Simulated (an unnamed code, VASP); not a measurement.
TePb: VASP beside the unnamed code

```
Pb Te
1.0
     0.00000    3.22281    3.22281
     3.22281    0.00000    3.22281
     3.22281    3.22281    0.00000
Pb Te
1 1
Cartesian
  0.0000 0.0000 0.0000
  3.2228 3.2228 3.2228
```

Alike in both runs: task single point; functional PBE; k mesh 7 × 7 × 7; no spin polarisation.

|  | VASP | unnamed code |
| --- | --- | --- |
| version | VASP 6.6.1 | unnamed code |
| potentials or method | VASP PAW PBE potentials, release 64 (Pb_d, Te), cutoff 500 eV | PAW plane waves |
| occupations | fermi-dirac, width 0.1 eV | fermi-dirac |
| valence electrons in the cell | 20 | 30 |

```csv
,VASP,unnamed code,unnamed code less VASP
pressure (GPa),2.4,2.5,+0.06
```

VASP's potentials hold 20 valence electrons a cell and the unnamed code's 30, so a difference there can come from the potentials and not from the codes.

Spin-orbit coupling is off throughout.
